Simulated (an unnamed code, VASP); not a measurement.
# One calculation of TiSe2, two programs

INCAR

```
SYSTEM = TiSe2
PREC = Accurate
ENCUT = 500
EDIFF = 1E-6
ISMEAR = -1
SIGMA = 0.05
LREAL = .False.
LASPH = .True.
NELM = 120
ALGO = Normal
ISIF = 2
LWAVE = .False.
LCHARG = .True.
GGA = LIBXC
LIBXC1 = GGA_X_B88
LIBXC2 = GGA_C_PBE
LELF = .True.
LVHAR = .True.
NBANDS = 19
GGA_COMPAT = .False.
```

KPOINTS

```
regular mesh
0
Gamma
  9 9 5
  0 0 0
```

File POSCAR:

```
TiSe2
1.0
    3.6053509401      0.0000000000      0.0000000000
   -1.8026754700      3.1223255037      0.0000000000
    0.0000000000      0.0000000000      6.1217553858
Se Ti
2 1
Direct
    0.6666666667      0.3333333333      0.7448000000
    0.3333333333      0.6666666667      0.2552000000
    0.0000000000      0.0000000000      0.0000000000
```

input.yaml

```yaml
crystal:
  lattice:
    - [3.6053509401, 0.0, 0.0]
    - [-1.80267547, 3.1223255037, 0.0]
    - [0.0, 0.0, 6.1217553858]
  atoms:
    - { symbol: Se, position: [0.6666666667, 0.3333333333, 0.7448] }
    - { symbol: Se, position: [0.3333333333, 0.6666666667, 0.2552] }
    - { symbol: Ti, position: [0.0, 0.0, 0.0] }
hamiltonian:
  xc: { exchange: b88, correlation: pbe }
  pseudopotentials: { kind: paw }
kpoints:
  mp_grid: { grid: [9, 9, 5] }
scf:
  occupations: { method: fermi_dirac, width: 0.05 }
output:
  forces: true
  stress: true
  eigenvalues: true
  write_density: true
  write_potential: true
  elf: true
  volumetric_format: npy
```

Alike in both runs: task single point; functional b88 exchange, pbe correlation; k mesh 9 × 9 × 5; occupations fermi-dirac, width 0.05 eV; no spin polarisation.

```csv
,VASP,unnamed code
version,VASP 6.6.1,unnamed code
potentials or method,"VASP PAW PBE potentials, release 64 (Se, Ti_sv)",unnamed-code PAW
plane-wave cutoff (eV),500,420
valence electrons in the cell,24,44
```

|  | VASP | unnamed code | unnamed code less VASP |
| --- | --- | --- | --- |
| gap on the k mesh at the Fermi level (eV) | none | none | - |
| pressure (GPa) | -3.0 | -3.0 | -0.07 |
| traceless stress, the component that is largest in VASP (GPa) | 0.65 | 0.65 | -0.005 |
| rms of the force components (eV/Å) | 0.224 | 0.231 | +0.0070 |

VASP's potentials were made for PBE, not for b88 exchange, pbe correlation. Atom by atom the forces differ by 0.007 eV/Å (rms over components). A gap of «none» marks a metal or a gap that the smearing closes. VASP's potentials hold 24 valence electrons a cell and the unnamed code's 44, so a difference there can come from the potentials and not from the codes.

Run times:

- unnamed code: 4.2 s of wall time on 2 threads of an Arm Neoverse V1, started by `dft run input.yaml --threads 2 --pin off --max-ram 5120MiB --backend cpu --events-out ev --progress --plain --runs-dir out`.

Each run was timed once on a host shared with other jobs, which can slow it. A run may also have computed things that aren't shown. The unnamed code was a development build.
